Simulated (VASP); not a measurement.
# YN (Fm-3m) in VASP: single point with PBE

Aim: the single point of YN with PBE.

All numbers are computed with VASP 6.6.1; they aren't measurements. Logs are shortened: lines on timing, memory, paths and dates and some standing lists are left out, and cuts for length are marked.

### 1 The cell of the first run

It takes space group Fm-3m (No. 225, cubic). The conventional cell has a = 4.922 Å, b = 4.922 Å, c = 4.922 Å, α = 90.00°, β = 90.00°, γ = 90.00°. N (site symmetry m-3m) has 6 Y at 2.46 Å within 3.2 Å. Within 3.2 Å of Y (site symmetry m-3m) lie 6 N at 2.46 Å.

### 2 Single point, PBE

INCAR reads:

```
PREC = Accurate
ENCUT = 600
EDIFF = 1E-6
ISMEAR = -1
SIGMA = 0.033
LREAL = F
LASPH = T
NELM = 120
ALGO = Normal
ISIF = 2
LWAVE = F
LCHARG = T
GGA = PE
LELF = T
LVHAR = T
NBANDS = 15
GGA_COMPAT = F
```

KPOINTS reads:

```
regular mesh
0
Gamma
  9 9 9
```

POSCAR reads:

```
YN
1.0
    0.0000000000      2.4610710000      2.4610710000
    2.4610710000      0.0000000000      2.4610710000
    2.4610710000      2.4610710000      0.0000000000
N Y
1 1
Direct
    0.0000000000      0.0000000000      0.0000000000
    0.5000000000      0.5000000000      0.5000000000
```

Potentials or basis: VASP PAW PBE potentials, release 64 (N, Y_sv).

On the command line:

```sh
> cat potpaw_PBE.64/N/POTCAR potpaw_PBE.64/Y_sv/POTCAR > POTCAR
> mpirun -np 1 vasp_std > vasp.out
```

OUTCAR:

```text
PREC = Accurate
   ENCUT = 600
   EDIFF = 1E-6
   ISMEAR = -1
   LREAL = F
   LASPH = T
   NELM = 120
   ISIF = 2
   GGA = PE

 ion  position               nearest neighbor table
   1  0.000  0.000  0.000-   2 2.46   2 2.46   2 2.46   2 2.46   2 2.46   2 2.46
   2  0.500  0.500  0.500-   1 2.46   1 2.46   1 2.46   1 2.46   1 2.46   1 2.46

  LATTYP: Found a face centered cubic cell.
 ALAT       =     4.9221420000

  Lattice vectors:

 A1 = (   0.0000000000,   2.4610710000,   2.4610710000)
 A2 = (   2.4610710000,   0.0000000000,   2.4610710000)
 A3 = (   2.4610710000,   2.4610710000,   0.0000000000)

Analysis of symmetry for initial positions (statically):
=====================================================================
 Subroutine PRICEL returns:
 Original cell was already a primitive cell.

 Routine SETGRP: Setting up the symmetry group for a
 face centered cubic supercell.

 Subroutine GETGRP returns: Found 48 space group operations
 (whereof 48 operations were pure point group operations)
 out of a pool of 48 trial point group operations.

The static configuration has the point symmetry O_h .

Analysis of symmetry for dynamics (positions and initial velocities):
=====================================================================
 Subroutine PRICEL returns:
 Original cell was already a primitive cell.

 Routine SETGRP: Setting up the symmetry group for a
 face centered cubic supercell.

 Subroutine GETGRP returns: Found 48 space group operations
 (whereof 48 operations were pure point group operations)
 out of a pool of 48 trial point group operations.

The dynamic configuration has the point symmetry O_h .

 Subroutine INISYM returns: Found 48 space group operations
 (whereof 48 operations are pure point group operations),
 and found     1 'primitive' translations

----------------------------------------------------------------------------------------

                                     Primitive cell

  volume of cell :      29.8128

  direct lattice vectors                    reciprocal lattice vectors
     0.000000000  2.461071000  2.461071000    -0.203163582  0.203163582  0.203163582
     2.461071000  0.000000000  2.461071000     0.203163582 -0.203163582  0.203163582
     2.461071000  2.461071000  0.000000000     0.203163582  0.203163582 -0.203163582

  length of vectors
     3.480479986  3.480479986  3.480479986     0.351889646  0.351889646  0.351889646

  position of ions in fractional coordinates (direct lattice)
     0.000000000  0.000000000  0.000000000
     0.500000000  0.500000000  0.500000000

  ion indices of the primitive-cell ions
   primitive index   ion index
                 1           1
                 2           2

----------------------------------------------------------------------------------------

 KPOINTS: regular mesh

Automatic generation of k-mesh.
 Grid dimensions read from file:
 generate k-points for:    9    9    9

 Generating k-lattice:

  Cartesian coordinates                     Fractional coordinates (reciprocal lattice)
    -0.022573731  0.022573731  0.022573731     0.111111111  0.000000000  0.000000000
     0.022573731 -0.022573731  0.022573731     0.000000000  0.111111111  0.000000000
     0.022573731  0.022573731 -0.022573731     0.000000000  0.000000000  0.111111111

  Length of vectors
     0.039098850  0.039098850  0.039098850

  Shift w.r.t. Gamma in fractional coordinates (k-lattice)
     0.000000000  0.000000000  0.000000000

 Subroutine IBZKPT returns following result:
 ===========================================

 Found     35 irreducible k-points:

 Following reciprocal coordinates:
            Coordinates               Weight
  0.000000  0.000000  0.000000      1.000000
  0.111111  0.000000  0.000000      8.000000
  0.222222  0.000000  0.000000      8.000000
  0.333333  0.000000  0.000000      8.000000
  0.444444  0.000000  0.000000      8.000000
  0.111111  0.111111  0.000000      6.000000
[... 16 lines left out ...]
 -0.333333  0.333333  0.000000     12.000000
  0.444444  0.444444  0.000000      6.000000
 [... further k-points ...]
   k-points           NKPTS =     35   k-points in BZ     NKDIM =     35   number of bands    NBANDS=     15
   number of dos      NEDOS =    301   number of ions     NIONS =      2
   total plane-waves  NPLWV =  21952
   dimension x,y,z NGX =    28 NGY =   28 NGZ =   28
   dimension x,y,z NGXF=    56 NGYF=   56 NGZF=   56
   ions per type =               1   1
   NGX,Y,Z   is equivalent  to a cutoff of  13.37, 13.37, 13.37 a.u.
   NGXF,Y,Z  is equivalent  to a cutoff of  26.75, 26.75, 26.75 a.u.
 SYSTEM =  unknown system
   PREC   = accura    normal or accurate (medium, high low for compatibility)
   ISTART =      0    job   : 0-new  1-cont  2-samecut
   ICHARG =      2    charge: 1-file 2-atom 10-const
   ISPIN  =      1    spin polarized calculation?
   LNONCOLLINEAR =      F non collinear calculations
   LSORBIT =      F    spin-orbit coupling
   LASPH  =      T    aspherical Exc in radial PAW
   ENCUT  =  600.0 eV  44.10 Ry    6.64 a.u.   6.95  6.95  6.95*2*pi/ulx,y,z
   NELM   =    120;   NELMIN=  2; NELMDL= -5     # of ELM steps
   EDIFF  = 0.1E-05   stopping-criterion for ELM
   LREAL  =      F    real-space projection
[... 7 lines left out ...]
   TEBEG  =    0.0;   TEEND  =   0.0 temperature during run
   PSTRESS=    0.0 pullay stress
   NELECT =      16.0000    total number of electrons
   NUPDOWN=      -1.0000    fix difference up-down
   EMIN   =  10.00;   EMAX   =-10.00  energy-range for DOS
   EFERMI =   0.00;   METHOD = LEGACY
   ISMEAR =    -1;   SIGMA  =   0.03  broadening in eV -4-tet -1-fermi 0-gaus
   EFERMI_NEDOS =   21; number of points for ismear=-14 and -15
   IALGO  =     38    algorithm
   IMIX   =      4    mixing-type and parameters
     AMIX     =   0.40;   BMIX     =  1.00
     AMIX_MAG =   1.60;   BMIX_MAG =  1.00
  volume/ion in A,a.u.               =      14.91       100.59
  Fermi-wavevector in a.u.,A,eV,Ry     =   1.330395  2.514082 24.081652  1.769952
  Thomas-Fermi vector in A             =   2.459485
   LORBIT       =      0    0 simple, 1 ext, 2 COOP (PROOUT), +10 PAW based schemes
   GGA     = PE    functional components
   LHFCALC =     F    Hartree Fock is set to
   AEXX    =    0.0000 exact exchange contribution
   IVDW    =     0    specifies the selected vdW correction
   LEPSILON=     F    determine dielectric tensor
   LRPA    =     F    only Hartree local field effects (RPA)
 non-spin polarized calculation
  energy-cutoff  :      600.00
  volume of cell :       29.81
 maximum number of plane-waves:      1018
   NGX = 13   NGY = 13   NGZ = 13

 number of electron      16.0000001 magnetization

 Free energy of the ion-electron system (eV)
  ---------------------------------------------------
  ext. energy  EPLUGINS =         0.00000000
  ---------------------------------------------------
  free energy    TOTEN  =       -18.22830133 eV

  energy without entropy =      -18.22824460  energy(sigma->0) =      -18.22827297

 E-fermi :   4.1620     XC(G=0): -11.1486

 val. band max:        4.0330102733   @ k =   0.0000   0.0000   0.0000
 cond. band min:       4.3140030169   @ k =   0.4444   0.4444   0.0000
 fundamental gap:      0.2809927436
 Fermi energy:         4.1619854739

 k-point     1 :       0.0000    0.0000    0.0000
  band No.  band energies     occupation
      1     -36.8880      2.00000
      2     -16.5472      2.00000
      3     -16.5472      2.00000
      4     -16.5472      2.00000
      5      -8.8292      2.00000
      6       4.0330      1.96064
      7       4.0330      1.96064
      8       4.0330      1.96064
      9       7.1411      0.00000
     10       7.1411      0.00000
     11       7.1411      0.00000
     12       8.0014      0.00000
     13       9.0699      0.00000
     14       9.0699      0.00000
     15      14.8010      0.00000

 k-point     2 :       0.1111    0.0000    0.0000
  band No.  band energies     occupation
      1     -36.8754      2.00000
      2     -16.6859      2.00000
      3     -16.5567      2.00000
      4     -16.5567      2.00000
      5      -8.6283      2.00000
      6       3.2896      2.00000
      7       3.6357      2.00000
      8       3.6357      2.00000
      9       7.2261      0.00000
     10       7.4338      0.00000
     11       7.4338      0.00000
     12       8.7047      0.00000
     13       9.6670      0.00000
     14       9.6670      0.00000
     15      15.5687      0.00000

 k-point     3 :       0.2222    0.0000    0.0000
  band No.  band energies     occupation
      1     -36.8434      2.00000
      2     -17.0137      2.00000
      3     -16.5803      2.00000
      4     -16.5803      2.00000
      5      -8.1318      2.00000
      6       1.9528      2.00000
      7       2.8804      2.00000
      8       2.8804      2.00000
      9       7.5126      0.00000
     10       8.1998      0.00000
     11       8.1998      0.00000
     12      10.0706      0.00000
     13      11.0400      0.00000
     14      11.0400      0.00000
     15      17.2383      0.00000

 k-point     4 :       0.3333    0.0000    0.0000
  band No.  band energies     occupation
      1     -36.8066      2.00000
      2     -17.3541      2.00000
      3     -16.6069      2.00000
      4     -16.6069      2.00000
      5      -7.5731      2.00000
      6       0.7819      2.00000
      7       2.2372      2.00000
      8       2.2372      2.00000
      9       8.2300      0.00000
     10       9.2488      0.00000
     11       9.2488      0.00000
     12      11.0695      0.00000
     13      12.5793      0.00000
     14      12.5793      0.00000
     15      17.7126      0.00000
[... 307 lines left out ...]
 k-point    22 :      -0.4444    0.3333    0.0000
  band No.  band energies     occupation
      1     -36.7497      2.00000
      2     -17.2663      2.00000
      3     -17.0105      2.00000
      4     -16.7798      2.00000
      5      -7.9884      2.00000
      6       1.9328      2.00000
      7       2.4131      2.00000
      8       2.8558      2.00000
      9       6.1620      0.00000
     10      10.4029      0.00000
     11      11.0991      0.00000
     12      11.6469      0.00000
     13      12.1735      0.00000
     14      15.0999      0.00000
     15      15.7879      0.00000

 k-point    23 :      -0.3333    0.3333    0.0000
  band No.  band energies     occupation
      1     -36.7531      2.00000
      2     -17.2239      2.00000
      3     -17.1105      2.00000
      4     -16.7229      2.00000
      5      -7.7425      2.00000
      6       1.3045      2.00000
      7       2.3797      2.00000
      8       2.4169      2.00000
      9       7.5927      0.00000
     10       9.5300      0.00000
     11      10.3843      0.00000
     12      11.4142      0.00000
     13      13.3657      0.00000
     14      15.9300      0.00000
     15      16.8150      0.00000

 k-point    24 :       0.4444    0.4444    0.0000
  band No.  band energies     occupation
      1     -36.7492      2.00000
      2     -17.3214      2.00000
      3     -16.8413      2.00000
      4     -16.8413      2.00000
      5      -8.3452      2.00000
      6       2.3454      2.00000
      7       3.6126      2.00000
      8       3.6126      2.00000
      9       4.3140      0.01977
     10      10.6879      0.00000
     11      10.9377      0.00000
     12      11.6948      0.00000
     13      11.6948      0.00000
     14      14.0559      0.00000
     15      15.5889      0.00000

 [... further k-points ...]
[... 5 lines left out ...]
  --------------------------------------------------------------------------------------
  -------------------------------------------------------------------------------------
  Total       -0.3268128     -0.3268128     -0.3268128      0.0000000      0.0000000     -0.0000000
  in kB      -17.5633441    -17.5633441    -17.5633441      0.0000000      0.0000000     -0.0000000
  external PRESSURE =     -17.5633441 kB  Pullay stress =       0.0000000 kB

 VOLUME and BASIS-vectors are now :
 -----------------------------------------------------------------------------
  energy-cutoff  :      600.00
  volume of cell :       29.81
      direct lattice vectors                 reciprocal lattice vectors
     0.000000000  2.461071000  2.461071000    -0.203163582  0.203163582  0.203163582
     2.461071000  0.000000000  2.461071000     0.203163582 -0.203163582  0.203163582
     2.461071000  2.461071000  0.000000000     0.203163582  0.203163582 -0.203163582

 POSITION                                       TOTAL-FORCE (eV/Angst)
 -----------------------------------------------------------------------------------
      0.00000      0.00000      0.00000        -0.000000      0.000000     -0.000000
      2.46107      2.46107      2.46107         0.000000     -0.000000      0.000000
 -----------------------------------------------------------------------------------
    total drift:                                0.000000      0.000000      0.000000

  FREE ENERGIE OF THE ION-ELECTRON SYSTEM (eV)
  ---------------------------------------------------
  free  energy   TOTEN  =       -18.2283013321 eV

  energy  without entropy=      -18.2282446024  energy(sigma->0) =      -18.22827297
```

Run time: 40 s. Hardware: 1 thread of AMD EPYC 7R43 (Zen 3), shared host; peak memory 0.15 GiB.

Results:

| Item | Value |
| --- | --- |
| Free energy | -18.2283 eV |
| Pressure | -1.8 GPa |
| Band gap on the k mesh | 0.28 eV (least direct gap 0.70 eV) |

Levels at points of the mesh, in eV from the valence-band top:
```csv
k point,band 5,band 6,band 7,band 8,band 9,band 10,band 11,band 12
"(0.00, 0.00, 0.00)",-12.86,0.00,0.00,0.00,3.11,3.11,3.11,3.97
```

Caveat: semilocal functionals underestimate gaps, and a narrow one can read as zero; an odd mesh through Γ misses points on the zone boundary, where band edges can lie.
